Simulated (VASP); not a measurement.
A run of VASP 6.6.1 is set up as follows.

POSCAR

```
ZrB2
1.0
    3.1700305395      0.0000000000      0.0000000000
   -1.5850152697      2.7453269780      0.0000000000
    0.0000000000      0.0000000000      3.5442824093
Zr B
1 2
Direct
    0.0000000000      0.0000000000      0.0000000000
    0.3333333333      0.6666666667      0.5000000000
    0.6666666667      0.3333333333      0.5000000000
```

File INCAR.step1:

```
SYSTEM = ZrB2
  ALGO = Normal
  EDIFF = 1E-4
  ENCUT = 520
  GGA = PE
  ISMEAR = 0
  LASPH = .TRUE.
  LCHARG = .FALSE.
  LREAL = .FALSE.
  LWAVE = .TRUE.
  NBANDS = 16
  NELM = 60
  PREC = Accurate
  SIGMA = 0.05
```

The input INCAR.step2:

```
SYSTEM = ZrB2
  ALGO = Normal
  BPARAM = 11.95
  CPARAM = 0.0093
  EDIFF = 1E-6
  ENCUT = 520
  ISIF = 2
  ISMEAR = 0
  ISTART = 1
  IVDW_NL = 2
  LASPH = .TRUE.
  LCHARG = .TRUE.
  LELF = .TRUE.
  LMIXTAU = .TRUE.
  LREAL = .FALSE.
  LUSE_VDW = .TRUE.
  LVHAR = .TRUE.
  LWAVE = .FALSE.
  METAGGA = R2SCAN
  NBANDS = 16
  NELM = 60
  PREC = Accurate
  SIGMA = 0.05
```

The input KPOINTS:

```
k-points
0
G
  8 8 8
  0 0 0
```

Potentials or basis: VASP PAW PBE potentials, release 64 (Zr_sv, B).

Run with:

```sh
$ cat potpaw_PBE.64/Zr_sv/POTCAR potpaw_PBE.64/B/POTCAR > POTCAR
$ cp INCAR.step1 INCAR
$ mpirun -np 1 vasp_std > vasp.out
$ cp INCAR.step2 INCAR
$ mpirun -np 1 vasp_std > vasp.out
```

(1) Estimate the pressure.

(2) Predict the band gap on the k mesh.

## Answers

(1) -0.7 GPa.

(2) zero (bands 9 and 10 overlap by 0.67 eV).

Caveat: the PAW data sets were made with another functional, which shifts forces and pressure a little.

Time and hardware: the VASP run behind this (3 atoms in its input) needed 45 s of wall time on one MPI rank of Intel Xeon 6975P-C (Granite Rapids). The host was shared with other jobs.
